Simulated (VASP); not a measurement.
Input of a VASP 6.6.1 run:

Contents of INCAR:

```
PREC = Accurate
ENCUT = 500
EDIFF = 1E-7
ISMEAR = 0
SIGMA = 0.1
LREAL = F
LASPH = T
NELM = 120
ALGO = Normal
ISIF = 3
LWAVE = F
LCHARG = F
GGA = PS
IBRION = 2
NSW = 90
EDIFFG = -0.04
GGA_COMPAT = F
NELMIN = 4
```

Contents of KPOINTS:

```
regular mesh
0
Gamma
  6 6 6
```

Contents of POSCAR:

```
Bi
1.0
   -1.8038354878      1.8038354878      2.7442725487
    1.8038354878     -1.8038354878      2.7442725487
    1.8038354878      1.8038354878     -2.7442725487
Bi
1
Direct
    0.0000000000      0.0000000000      0.0000000000
```

Potentials or basis: VASP PAW PBE potentials, release 64 (Bi_d).

Run with:

```bash
$ cat potpaw_PBE.64/Bi_d/POTCAR > POTCAR
$ mpirun -np 1 vasp_std > vasp.out
```

**Question.** Estimate the space group after relaxing (to 0.1 Å).

**Answer.** I4/mmm (No. 139).

**Question.** Predict the band gap on the k mesh.

**Answer.** Zero (an odd number of electrons rules out a gap without spin polarisation).

Final structure:
```
CELL_PARAMETERS angstrom
-1.68786 1.68786 2.64342
1.68786 -1.68786 2.64342
1.68786 1.68786 -2.64342
ATOMIC_POSITIONS crystal
Bi 0.00000 0.00000 0.00000
```

Caveat: spin-orbit coupling is left out, which moves the levels of the heavy elements.

Timing: the PBEsol cell relaxation behind this took 51 s of wall time on one MPI rank of Intel Xeon 8481C. The host was shared with other jobs, which can slow a run.
